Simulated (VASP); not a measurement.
# TlOsS2 (R-3m) in VASP: single point with LDA+U

Aim: the single point of TlOsS2 with LDA+U.

Program: VASP 6.6.1. These are calculated values, not measurements. Logs are shortened: lines on timing, memory, paths and dates and some standing lists are left out, and cuts for length are marked.

### 1 The cell of the first run

Symmetry: R-3m, No. 166, trigonal system. Conventional cell: a = 3.808 Å, b = 3.808 Å, c = 20.736 Å, α = 90.00°, β = 90.00°, γ = 120.00°. Tl (site symmetry -3m) has 6 S at 3.02 Å and 6 Tl at 3.81 Å and 6 Os at 4.10 Å within 4.1 Å. Os (site symmetry -3m) has 6 S at 2.60 Å within 3.4 Å. Within 3.6 Å of S (site symmetry 3m) lie 3 Os at 2.60 Å and 3 Tl at 3.02 Å and 3 S at 3.53 Å.

### 2 Single point, LDA+U, collinear spin

INCAR reads:

```
PREC = Accurate ; ENCUT = 520
EDIFF = 1E-6 ; ISMEAR = 0
SIGMA = 0.05 ; LREAL = F
LASPH = T ; NELM = 300
ALGO = All ; ISIF = 2
LWAVE = F ; LCHARG = F
ISPIN = 2 ; MAGMOM = 0 5 0 0
LORBIT = 11 ; LMAXMIX = 4
LDAU = T ; LDAUTYPE = 2
LDAUL = -1 2 -1 ; LDAUU = 0 4 0
LDAUJ = 0 0 0 ; LDAUPRINT = 1
GGA = CA ; NBANDS = 28
GGA_COMPAT = F ; ISEARCH = 1
KPAR = 4
```

KPOINTS reads:

```
regular mesh
0
Gamma
  6 6 6
```

POSCAR reads:

```
TlOsS2
1.0
    1.9038912400      1.0992121200      6.9118517100
   -1.9038912400      1.0992121200      6.9118517100
    0.0000000000     -2.1984242400      6.9118517100
Tl Os S
1 1 2
Direct
    0.5000000000      0.5000000000      0.5000000000
    0.0000000000      0.0000000000      0.0000000000
    0.2667000000      0.2667000000      0.2667000000
    0.7333000000      0.7333000000      0.7333000000
```

Potentials or basis: VASP PAW LDA potentials, release 64 (Tl_d, Os, S).

Command:

```sh
$ cat potpaw_LDA.64/Tl_d/POTCAR potpaw_LDA.64/Os/POTCAR potpaw_LDA.64/S/POTCAR > POTCAR
$ mpirun -np 4 vasp_std > vasp.out
```

OUTCAR:

```text
PREC = Accurate
   ENCUT = 520
   EDIFF = 1E-6
   ISMEAR = 0
   LREAL = F
   LASPH = T
   NELM = 300
   ISIF = 2
   ISPIN = 2
   LORBIT = 11
   GGA = CA

 ion  position               nearest neighbor table
   1  0.500  0.500  0.500-   3 3.02   3 3.02   4 3.02   4 3.02   3 3.02   4 3.02
   2  0.000  0.000  0.000-   4 2.60   4 2.60   3 2.60   3 2.60   4 2.60   3 2.60
   3  0.267  0.267  0.267-   2 2.60   2 2.60   2 2.60   1 3.02   1 3.02   1 3.02
   4  0.733  0.733  0.733-   2 2.60   2 2.60   2 2.60   1 3.02   1 3.02   1 3.02

  LATTYP: Found a trigonal (rhomboedric) cell.
 ALAT       =     7.2530519921
 COS(alpha) =     0.8621925534

  Lattice vectors:

 A1 = (   1.9038912400,   1.0992121200,   6.9118517100)
 A2 = (  -1.9038912400,   1.0992121200,   6.9118517100)
 A3 = (   0.0000000000,  -2.1984242400,   6.9118517100)

Analysis of symmetry for initial positions (statically):
=====================================================================
 Subroutine PRICEL returns:
 Original cell was already a primitive cell.

 Routine SETGRP: Setting up the symmetry group for a
 trigonal (rhombohedral) supercell.

 Subroutine GETGRP returns: Found 12 space group operations
 (whereof 12 operations were pure point group operations)
 out of a pool of 12 trial point group operations.

The static configuration has the point symmetry D_3d.

Analysis of symmetry for dynamics (positions and initial velocities):
=====================================================================
 Subroutine PRICEL returns:
 Original cell was already a primitive cell.

 Routine SETGRP: Setting up the symmetry group for a
 trigonal (rhombohedral) supercell.

 Subroutine GETGRP returns: Found 12 space group operations
 (whereof 12 operations were pure point group operations)
 out of a pool of 12 trial point group operations.

The dynamic configuration has the point symmetry D_3d.

Analysis of structural, dynamic, and magnetic symmetry:
=====================================================================
 Subroutine PRICEL returns:
 Original cell was already a primitive cell.

 Routine SETGRP: Setting up the symmetry group for a
 trigonal (rhombohedral) supercell.

 Subroutine GETGRP returns: Found 12 space group operations
 (whereof 12 operations were pure point group operations)
 out of a pool of 12 trial point group operations.

The overall configuration has the point symmetry D_3d.

 Subroutine INISYM returns: Found 12 space group operations
 (whereof 12 operations are pure point group operations),
 and found     1 'primitive' translations

----------------------------------------------------------------------------------------

                                     Primitive cell

  volume of cell :      86.7899

  direct lattice vectors                    reciprocal lattice vectors
     1.903891240  1.099212120  6.911851710     0.262620043  0.151623753  0.048226343
    -1.903891240  1.099212120  6.911851710    -0.262620043  0.151623753  0.048226343
     0.000000000 -2.198424240  6.911851710     0.000000000 -0.303247505  0.048226343

  length of vectors
     7.253051992  7.253051992  7.253051992     0.307058349  0.307058349  0.307058349

  position of ions in fractional coordinates (direct lattice)
     0.500000000  0.500000000  0.500000000
     0.000000000  0.000000000  0.000000000
     0.266700000  0.266700000  0.266700000
     0.733300000  0.733300000  0.733300000

  ion indices of the primitive-cell ions
   primitive index   ion index
                 1           1
                 2           2
                 3           3
                 4           4
[... 79 lines left out ...]
   ISYM   =      2    0-nonsym 1-usesym 2-fastsym
   POTIM  = 0.5000    time-step for ionic-motion
   TEBEG  =    0.0;   TEEND  =   0.0 temperature during run
   PSTRESS=    0.0 pullay stress
   NELECT =      33.0000    total number of electrons
   NUPDOWN=      -1.0000    fix difference up-down
   EMIN   =  10.00;   EMAX   =-10.00  energy-range for DOS
   EFERMI =   0.00;   METHOD = LEGACY
   ISMEAR =     0;   SIGMA  =   0.05  broadening in eV -4-tet -1-fermi 0-gaus
   EFERMI_NEDOS =   21; number of points for ismear=-14 and -15
   IALGO  =     58    algorithm
   IMIX   =      4    mixing-type and parameters
     AMIX     =   0.40;   BMIX     =  1.00
     AMIX_MAG =   1.60;   BMIX_MAG =  1.00
  volume/ion in A,a.u.               =      21.70       146.42
  Fermi-wavevector in a.u.,A,eV,Ry     =   1.186014  2.241241 19.138343  1.406629
  Thomas-Fermi vector in A             =   2.322195
   LORBIT       =     11    0 simple, 1 ext, 2 COOP (PROOUT), +10 PAW based schemes
 LDA+U is selected, type is set to LDAUTYPE =  2
   angular momentum for each species LDAUL =    -1    2   -1
   U (eV)           for each species LDAUU =   0.0  4.0  0.0
   J (eV)           for each species LDAUJ =   0.0  0.0  0.0
   GGA     = CA    functional components
   LHFCALC =     F    Hartree Fock is set to
   AEXX    =    0.0000 exact exchange contribution
   IVDW    =     0    specifies the selected vdW correction
   LEPSILON=     F    determine dielectric tensor
   LRPA    =     F    only Hartree local field effects (RPA)
 spin polarized calculation
 Gauss-broadening in eV      SIGMA  =   0.05
  energy-cutoff  :      520.00
  volume of cell :       86.79
 maximum number of plane-waves:      2353
 NGX is ok and might be reduce to    54

atom =   2  type =  2  l = 2

 onsite density matrix

spin component  1

  0.8977 -0.0000 -0.0000 -0.3169 -0.0000
 -0.0000  0.5640 -0.0000  0.0000 -0.3169
 -0.0000 -0.0000  1.0631  0.0000  0.0000
 -0.3169  0.0000  0.0000  0.5640 -0.0000
 -0.0000 -0.3169  0.0000 -0.0000  0.8977

spin component  2

  0.4262  0.0000 -0.0000 -0.1231 -0.0000
  0.0000  0.4535 -0.0000  0.0000 -0.1231
 -0.0000 -0.0000  1.0353 -0.0000  0.0000
 -0.1231  0.0000 -0.0000  0.4535  0.0000
 -0.0000 -0.1231  0.0000  0.0000  0.4262

 occupancies and eigenvectors

  o =  0.3160  v =  0.0000  0.0000  0.0000  0.0000  0.0000 -0.7450  0.0000 -0.0000 -0.6670 -0.0000      0.0000  0.0000  0.0000  0.0000  0.0000  0.0000  0.0000  0.0000  0.0000  0.0000
  o =  0.3160  v =  0.0000  0.0000  0.0000  0.0000  0.0000  0.0000  0.6670 -0.0000 -0.0000  0.7450      0.0000  0.0000  0.0000  0.0000  0.0000  0.0000  0.0000  0.0000  0.0000  0.0000
  o =  0.3728  v =  0.5168  0.0000 -0.0000  0.8561  0.0000  0.0000  0.0000  0.0000  0.0000  0.0000      0.0000  0.0000  0.0000  0.0000  0.0000  0.0000  0.0000  0.0000  0.0000  0.0000
  o =  0.3728  v = -0.0000  0.8561 -0.0000 -0.0000  0.5168  0.0000  0.0000  0.0000  0.0000  0.0000      0.0000  0.0000  0.0000  0.0000  0.0000  0.0000  0.0000  0.0000  0.0000  0.0000
  o =  0.5636  v =  0.0000  0.0000  0.0000  0.0000  0.0000 -0.6670  0.0000  0.0000  0.7450  0.0000      0.0000  0.0000  0.0000  0.0000  0.0000  0.0000  0.0000  0.0000  0.0000  0.0000
  o =  0.5636  v =  0.0000  0.0000  0.0000  0.0000  0.0000  0.0000 -0.7450 -0.0000 -0.0000  0.6670      0.0000  0.0000  0.0000  0.0000  0.0000  0.0000  0.0000  0.0000  0.0000  0.0000
  o =  1.0353  v =  0.0000  0.0000  0.0000  0.0000  0.0000  0.0000 -0.0000  1.0000 -0.0000  0.0000      0.0000  0.0000  0.0000  0.0000  0.0000  0.0000  0.0000  0.0000  0.0000  0.0000
  o =  1.0631  v =  0.0000  0.0000  1.0000 -0.0000 -0.0000  0.0000  0.0000  0.0000  0.0000  0.0000      0.0000  0.0000  0.0000  0.0000  0.0000  0.0000  0.0000  0.0000  0.0000  0.0000
  o =  1.0890  v =  0.8561 -0.0000  0.0000 -0.5168  0.0000  0.0000  0.0000  0.0000  0.0000  0.0000      0.0000  0.0000  0.0000  0.0000  0.0000  0.0000  0.0000  0.0000  0.0000  0.0000
  o =  1.0890  v =  0.0000  0.5168 -0.0000 -0.0000 -0.8561  0.0000  0.0000  0.0000  0.0000  0.0000      0.0000  0.0000  0.0000  0.0000  0.0000  0.0000  0.0000  0.0000  0.0000  0.0000

 number of electron      33.0000000 magnetization       0.8918806

 Free energy of the ion-electron system (eV)
  ---------------------------------------------------
  ext. energy  EPLUGINS =         0.00000000
  ---------------------------------------------------
  free energy    TOTEN  =       -20.46960777 eV

  energy without entropy =      -20.46732179  energy(sigma->0) =      -20.46846478

 E-fermi :   5.3444     XC(G=0): -10.7032

 val. band max:        5.3204598325   @ k =   0.3333   0.3333   0.3333
 cond. band min:       5.3723245596   @ k =   0.1667   0.1667   0.0000
 fundamental gap:      0.0518647271
 Fermi energy:         5.3444022494

 spin component 1

 k-point     1 :       0.0000    0.0000    0.0000
  band No.  band energies     occupation
      1      -8.4871      1.00000
      2      -7.1859      1.00000
      3      -5.8739      1.00000
      4      -5.8739      1.00000
      5      -5.8475      1.00000
      6      -5.7096      1.00000
[... 1481 lines left out ...]
     27      15.3709      0.00000
     28      16.0051      0.00000

 [... further k-points ...]

------------------------ aborting loop because EDIFF is reached ----------------------------------------

  FORCE on cell =-STRESS in cart. coord.  units (eV):
  Direction    XX          YY          ZZ          XY          YZ          ZX
  --------------------------------------------------------------------------------------
  -------------------------------------------------------------------------------------
  Total       -7.5183178     -7.5183178     -6.9691893      0.0000000      0.0000000      0.0000000
  in kB     -138.7912086   -138.7912087   -128.6540731      0.0000000      0.0000000      0.0000000
  external PRESSURE =    -135.4121635 kB  Pullay stress =       0.0000000 kB

 VOLUME and BASIS-vectors are now :
 -----------------------------------------------------------------------------
  energy-cutoff  :      520.00
  volume of cell :       86.79
      direct lattice vectors                 reciprocal lattice vectors
     1.903891240  1.099212120  6.911851710     0.262620043  0.151623753  0.048226343
    -1.903891240  1.099212120  6.911851710    -0.262620043  0.151623753  0.048226343
     0.000000000 -2.198424240  6.911851710     0.000000000 -0.303247505  0.048226343

 POSITION                                       TOTAL-FORCE (eV/Angst)
 -----------------------------------------------------------------------------------
      0.00000      0.00000     10.36778        -0.000000     -0.000000      0.000000
      0.00000      0.00000      0.00000         0.000000     -0.000000      0.000000
      0.00000      0.00000      5.53017         0.000000     -0.000000      2.228623
      0.00000      0.00000     15.20538         0.000000      0.000000     -2.228623
 -----------------------------------------------------------------------------------
    total drift:                               -0.000000     -0.000000      0.000000

  FREE ENERGIE OF THE ION-ELECTRON SYSTEM (eV)
  ---------------------------------------------------
  free  energy   TOTEN  =       -20.4696077731 eV

  energy  without entropy=      -20.4673265574  energy(sigma->0) =      -20.46846717

 total charge

# of ion       s       p       d       tot
------------------------------------------
    1        1.261   0.233   9.668  11.162
    2        0.477   0.381   6.681   7.539
    3        1.339   2.276   0.000   3.615
    4        1.339   2.276   0.000   3.615
--------------------------------------------------
tot          4.416   5.166  16.350  25.931

 magnetization (x)

# of ion       s       p       d       tot
------------------------------------------
    1        0.006   0.001  -0.000   0.007
    2        0.005   0.017   1.165   1.186
    3        0.000   0.026   0.000   0.026
    4        0.000   0.026   0.000   0.026
--------------------------------------------------
tot          0.011   0.070   1.165   1.246
```

It took 7.5 min on 4 MPI ranks of Intel Xeon Platinum 8375C at 2.90GHz (Ice Lake), shared host; peak memory 0.55 GiB.

Results:

```yaml
Free_energy: -20.4696 eV
Pressure: -13.5 GPa
Largest_force: 2.229 eV/Å
Net_moment: 0.89 μB per cell
Site_moments: Tl +0.01; Os +1.19; S +0.03 μB
Valence_electrons_inside_the_program's_atomic_spheres: Tl 11.16; Os 7.54; S 3.62
```

Forces on the atoms (eV/Å):
```
Tl   0.000  0.000  0.000
Os   0.000  0.000  0.000
S    0.000  0.000  2.229
S    0.000  0.000 -2.229
```

Eigenvalues of the final occupation matrices:
| site | spin | trace | eigenvalues |
| --- | --- | --- | --- |
| site 2 d | 1 | 3.99 | 0.37 0.37 1.06 1.09 1.09 |
| site 2 d | 2 | 2.79 | 0.32 0.32 0.56 0.56 1.04 |

Caveat: the cell stands under tension; spin-orbit coupling is left out, which moves the levels of the heavy elements; forces of over 1 eV/Å act on the atoms, so gaps and moduli don't describe the material at rest.
